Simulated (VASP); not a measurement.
# InP in VASP: further runs

Runs on InP. Level: PBE+D3(BJ). Tasks: single point.

Everything below comes from runs of VASP 6.6.1. Logs are shortened: lines on timing, memory, paths and dates and some standing lists are left out, and cuts for length are marked.

## Step 1: The cell of the first run

The cell holds a slab with vacuum, 4 atoms: a = 4.203 Å, b = 4.203 Å, c = 18.508 Å, α = 90.00°, β = 90.00°, γ = 120.00°.

## Step 2: Single point, PBE+D3(BJ)

File INCAR:

```
PREC = Accurate ; ENCUT = 400
EDIFF = 1E-6 ; ISMEAR = 0
SIGMA = 0.05 ; LREAL = False
LASPH = True ; NELM = 120
ALGO = Normal ; ISIF = 2
LWAVE = False ; LCHARG = False
LDIPOL = True ; IDIPOL = 3
DIPOL = 0.5 0.5 0.371 ; GGA = PE
IVDW = 12 ; NBANDS = 26
GGA_COMPAT = False ; NELMDL = -8
```

File KPOINTS:

```
regular mesh
0
Gamma
  9 9 1
```

File POSCAR:

```
InP
1.0
    4.2027845881      0.0000000000      0.0000000000
   -2.1013922941      3.6397182199      0.0000000000
    0.0000000000      0.0000000000     18.5084778349
In P
2 2
Direct
    0.3333333333      0.6666666667      0.2703754983
    0.0000000000      1.0000000000      0.4991484398
    0.6666666667      0.3333333333      0.2431318253
    0.3333333333      0.6666666667      0.4719047669
```

Potentials or basis: VASP PAW PBE potentials, release 64 (In_d, P).

Launch:

```sh
cat potpaw_PBE.64/In_d/POTCAR potpaw_PBE.64/P/POTCAR > POTCAR
mpirun -np 1 vasp_std > vasp.out
```

OUTCAR:

```text
PREC = Accurate
   ENCUT = 400
   EDIFF = 1E-6
   ISMEAR = 0
   LREAL = False
   LASPH = True
   NELM = 120
   ISIF = 2
   GGA = PE
   IVDW = 12
   NELMDL = -8
 IVDW          = 12

 ion  position               nearest neighbor table
   1  0.333  0.667  0.270-   3 2.48   3 2.48   3 2.48
   2  0.000  0.000  0.499-   4 2.48   4 2.48   4 2.48
   3  0.667  0.333  0.243-   1 2.48   1 2.48   1 2.48
   4  0.333  0.667  0.472-   2 2.48   2 2.48   2 2.48

  LATTYP: Found a hexagonal cell.
 ALAT       =     4.2027845881
 C/A-ratio  =     4.4038606897

  Lattice vectors:

 A1 = (   4.2027845881,   0.0000000000,   0.0000000000)
 A2 = (  -2.1013922941,   3.6397182199,   0.0000000000)
 A3 = (   0.0000000000,   0.0000000000,  18.5084778349)

Analysis of symmetry for initial positions (statically):
=====================================================================
 Subroutine PRICEL returns:
 Original cell was already a primitive cell.

 Routine SETGRP: Setting up the symmetry group for a
 hexagonal supercell.

 Subroutine GETGRP returns: Found  6 space group operations
 (whereof  6 operations were pure point group operations)
 out of a pool of 24 trial point group operations.

The static configuration has the point symmetry C_3v.

Analysis of symmetry for dynamics (positions and initial velocities):
=====================================================================
 Subroutine PRICEL returns:
 Original cell was already a primitive cell.

 Routine SETGRP: Setting up the symmetry group for a
 hexagonal supercell.

 Subroutine GETGRP returns: Found  6 space group operations
 (whereof  6 operations were pure point group operations)
 out of a pool of 24 trial point group operations.

The dynamic configuration has the point symmetry C_3v.

 Subroutine INISYM returns: Found  6 space group operations
 (whereof  6 operations are pure point group operations),
 and found     1 'primitive' translations

----------------------------------------------------------------------------------------

                                     Primitive cell

  volume of cell :     283.1233

  direct lattice vectors                    reciprocal lattice vectors
     4.202784588  0.000000000  0.000000000     0.237937486  0.137373272  0.000000000
    -2.101392294  3.639718220  0.000000000     0.000000000  0.274746543  0.000000000
     0.000000000  0.000000000 18.508477835     0.000000000  0.000000000  0.054029295

  length of vectors
     4.202784588  4.202784588 18.508477835     0.274746543  0.274746543  0.054029295

  position of ions in fractional coordinates (direct lattice)
     0.333333333  0.666666667  0.270375498
     0.000000000  0.000000000  0.499148440
[... 77 lines left out ...]
   TEBEG  =    0.0;   TEEND  =   0.0 temperature during run
   PSTRESS=    0.0 pullay stress
   NELECT =      36.0000    total number of electrons
   NUPDOWN=      -1.0000    fix difference up-down
   EMIN   =  10.00;   EMAX   =-10.00  energy-range for DOS
   EFERMI =   0.00;   METHOD = LEGACY
   ISMEAR =     0;   SIGMA  =   0.05  broadening in eV -4-tet -1-fermi 0-gaus
   EFERMI_NEDOS =   21; number of points for ismear=-14 and -15
   IALGO  =     38    algorithm
   IMIX   =      4    mixing-type and parameters
     AMIX     =   0.40;   BMIX     =  1.00
     AMIX_MAG =   1.60;   BMIX_MAG =  1.00
  volume/ion in A,a.u.               =      70.78       477.65
  Fermi-wavevector in a.u.,A,eV,Ry     =   0.823222  1.555665  9.220600  0.677695
  Thomas-Fermi vector in A             =   1.934695
   LORBIT       =      0    0 simple, 1 ext, 2 COOP (PROOUT), +10 PAW based schemes
   GGA     = PE    functional components
   LHFCALC =     F    Hartree Fock is set to
   AEXX    =    0.0000 exact exchange contribution
   IVDW    =    12    specifies the selected vdW correction
   LEPSILON=     F    determine dielectric tensor
   LRPA    =     F    only Hartree local field effects (RPA)
 non-spin polarized calculation
 Gauss-broadening in eV      SIGMA  =   0.05
  energy-cutoff  :      400.00
  volume of cell :      283.12
 maximum number of plane-waves:      5175
 NGX is ok and might be reduce to    28
   NGX = 13   NGY = 13   NGZ = 61

 number of electron      35.9999988 magnetization

 dipolmoment           0.000000      0.000000     -0.186858 electrons x Angstroem

 Free energy of the ion-electron system (eV)
  ---------------------------------------------------
  ext. energy  EPLUGINS =         0.00000000
  ---------------------------------------------------
  free energy    TOTEN  =       -15.18383550 eV

  energy without entropy =      -15.18331899  energy(sigma->0) =      -15.18357725

 E-fermi :  -1.0149     XC(G=0):  -4.1840

 val. band max:       -1.0620537132   @ k =   0.3333   0.3333   0.0000
 cond. band min:      -0.9827666191   @ k =   0.0000   0.0000   0.0000
 fundamental gap:      0.0792870941
 Fermi energy:        -1.0148642106

 k-point     1 :       0.0000    0.0000    0.0000
  band No.  band energies     occupation
      1     -16.3021      2.00000
      2     -16.1633      2.00000
      3     -16.1633      2.00000
      4     -16.0635      2.00000
      5     -16.0635      2.00000
      6     -15.1031      2.00000
[... 337 lines left out ...]
     25       4.7372      0.00000
     26       4.9889      0.00000

------------------------ aborting loop because EDIFF is reached ----------------------------------------

 vacuum level on the upper side and lower side of the slab       (xc-potential included)        -1.082         0.966

 Edisp (eV)   -0.71371

 E8    (eV) :    -0.3264

  FORCE on cell =-STRESS in cart. coord.  units (eV):
  Direction    XX          YY          ZZ          XY          YZ          ZX
  --------------------------------------------------------------------------------------
  -------------------------------------------------------------------------------------
  Total       0.04135     0.04135    -1.01036    -0.00000     0.00000     0.00000
  in kB       0.23400     0.23400    -5.71758    -0.00000     0.00000     0.00000
  external pressure =       -1.75 kB  Pullay stress =        0.00 kB

 VOLUME and BASIS-vectors are now :
 -----------------------------------------------------------------------------
  energy-cutoff  :      400.00
  volume of cell :      283.12
      direct lattice vectors                 reciprocal lattice vectors
     4.202784588  0.000000000  0.000000000     0.237937486  0.137373272  0.000000000
    -2.101392294  3.639718220  0.000000000     0.000000000  0.274746543  0.000000000
     0.000000000  0.000000000 18.508477835     0.000000000  0.000000000  0.054029295

 POSITION                                       TOTAL-FORCE (eV/Angst)
 -----------------------------------------------------------------------------------
     -0.00000      2.42648      5.00424         0.000000     -0.000000      0.242326
      0.00000      0.00000      9.23848         0.000000      0.000000     -0.064730
      2.10139      1.21324      4.50000        -0.000000      0.000000      0.009533
     -0.00000      2.42648      8.73424        -0.000000      0.000000     -0.187129
 -----------------------------------------------------------------------------------
    total drift:                                0.000001     -0.000002      0.000502

  FREE ENERGIE OF THE ION-ELECTRON SYSTEM (eV)
  ---------------------------------------------------
  free  energy   TOTEN  =       -15.8975479273 eV

  energy  without entropy=      -15.8970314238  energy(sigma->0) =      -15.89728968

 vacuum level on the upper side and lower side of the slab         2.413         4.623
```

OSZICAR:

```text
N       E                     dE             d eps       ncg     rms          rms(c)
DAV:   1     0.254084718112E+03    0.25408E+03   -0.13486E+04   664   0.973E+02
DAV:   2     0.840076945827E+01   -0.24568E+03   -0.23998E+03   716   0.274E+02
DAV:   3    -0.155613831471E+02   -0.23962E+02   -0.23842E+02   790   0.113E+02
[... 18 lines left out ...]
DAV:  22    -0.151838071504E+02   -0.55702E-04   -0.24456E-06   614   0.592E-03    0.270E-03
DAV:  23    -0.151838187998E+02   -0.11649E-04   -0.29581E-07   560   0.247E-03    0.184E-03
DAV:  24    -0.151838308933E+02   -0.12094E-04   -0.63949E-07   516   0.285E-03    0.417E-04
DAV:  25    -0.151838347768E+02   -0.38835E-05   -0.20147E-07   502   0.142E-03    0.509E-04
DAV:  26    -0.151838354981E+02   -0.72122E-06   -0.37775E-08   518   0.922E-04
   1 F= -.15897548E+02 E0= -.15897290E+02  d E =-.516503E-03
```

It took 81 s on 1 thread of Intel Xeon Platinum 8488C (Sapphire Rapids), shared host; peak memory 0.32 GiB.

Results:

```
Free energy                : -15.8975 eV
Largest force              : 0.242 eV/Å
Band gap on the k mesh     : 0.08 eV (least direct gap 0.22 eV)
Dispersion energy per atom : -0.178 eV
```

Forces in eV/Å, atoms in the order of the input:
```
In   0.000  0.000  0.242
In   0.000  0.000 -0.065
P    0.000  0.000  0.010
P    0.000  0.000 -0.187
```

Levels at points of the mesh, in eV from the valence-band top:
| k point | band 16 | band 17 | band 18 | band 19 | band 20 | band 21 |
| --- | --- | --- | --- | --- | --- | --- |
| (0.00, 0.00, 0.00) | -1.35 | -0.14 | -0.14 | 0.08 | 1.19 | 2.37 |

Caveat: semilocal functionals underestimate gaps, and a narrow one can read as zero; spin-orbit coupling is left out, which moves the levels of the heavy elements.

(Part 1 of 2 ends here.)
